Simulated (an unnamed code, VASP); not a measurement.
# W: VASP beside the unnamed code

```
W
1.0
     5.39357    0.00000    0.00000
    -2.69679    4.67097    0.00000
     0.00000    0.00000    2.65495
W
4
Direct
  0.00000 0.00000 0.00000
  0.00000 0.50000 0.50000
  0.50000 0.00000 0.50000
  0.50000 0.50000 0.50000
```

Alike in both runs: task relaxation of cell and atoms; functional PBE; k mesh 12 × 12 × 18; occupations gaussian, width 0.1 eV; no spin polarisation.

```csv
,VASP,unnamed code
version,VASP 6.6.1,unnamed code
potentials or method,"VASP PAW PBE potentials, release 64 (W_sv)","scalar-relativistic, plane waves, PAW"
plane-wave cutoff (eV),600,420
valence electrons in the cell,56,56
```

```csv
,VASP,unnamed code,unnamed code less VASP
"gap on the k mesh at the Fermi level, each at its own relaxed structure (eV)",none,none,-
relaxed volume (Å³/atom),16.77,16.74,-0.036
relaxed length of the cell vector where the two differ most in proportion (Å),2.672,2.669,-0.0024
```

A gap of «none» marks a metal or a gap that the smearing closes.

Neither program's run includes spin-orbit coupling.
